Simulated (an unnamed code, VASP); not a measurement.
## One calculation of SnTe, two programs

INCAR

```
ALGO     = Normal         # electronic algorithm
EDIFF    = 1E-6           # SCF threshold, eV
ENCUT    = 500            # plane-wave cutoff, eV
GGA      = PS             # functional
GGA_COMPAT= F            
ISIF     = 2              # what is computed and relaxed
ISMEAR   = 0              # smearing method
LASPH    = T              # aspherical terms in the spheres
LCHARG   = F              # write CHGCAR
LREAL    = F              # projectors in reciprocal space
LWAVE    = F              # write WAVECAR
NBANDS   = 17             # bands
NELM     = 120            # most SCF steps
PREC     = Accurate       # precision mode
SIGMA    = 0.05           # smearing width, eV
```

Contents of KPOINTS:

```
k-points
0
Gamma
  8 8 8
```

POSCAR

```
SnTe
1.0
    0.0000000000      3.1440892064      3.1440892064
    3.1440892064      0.0000000000      3.1440892064
    3.1440892064      3.1440892064      0.0000000000
Sn Te
1 1
Direct
    0.5000000000      0.5000000000      0.5000000000
    0.0000000000      0.0000000000      0.0000000000
```

Input for the unnamed code:

```yaml
crystal:
  lattice:
    - [0.0, 3.1440892064, 3.1440892064]
    - [3.1440892064, 0.0, 3.1440892064]
    - [3.1440892064, 3.1440892064, 0.0]
  atoms:
    - { symbol: Sn, position: [0.5, 0.5, 0.5] }
    - { symbol: Te, position: [0.0, 0.0, 0.0] }
basis:
  ecutwfc: 420
  ecutrho_ratio: 4
kpoints:
  mp_grid: { grid: [8, 8, 8] }
hamiltonian:
  xc: pbesol
scf:
  occupations: { method: gaussian, width: 0.05 }
output:
  forces: true
  stress: true
  eigenvalues: true
```

Alike in both runs: task single point; functional PBEsol; k mesh 8 × 8 × 8; occupations gaussian, width 0.05 eV; no spin polarisation.

|  | VASP | unnamed code |
| --- | --- | --- |
| version | VASP 6.6.1 | unnamed code |
| potentials or method | VASP PAW PBE potentials, release 64 (Sn_d, Te) | scalar-relativistic, plane waves, PAW |
| plane-wave cutoff (eV) | 500 | 420 |
| valence electrons in the cell | 20 | 30 |

|  | VASP | unnamed code | unnamed code less VASP |
| --- | --- | --- | --- |
| gap on the k mesh at the Fermi level (eV) | 0.16 | 0.16 | -0.001 |
| least direct gap on the mesh (eV) | 0.16 | 0.16 | -0.001 |
| pressure (GPa) | 0.0 | 0.0 | +0.01 |

VASP's potentials were made for PBE, not for PBEsol. VASP's potentials hold 20 valence electrons a cell and the unnamed code's 30, so a difference there can come from the potentials and not from the codes.

Spin-orbit coupling is off throughout.
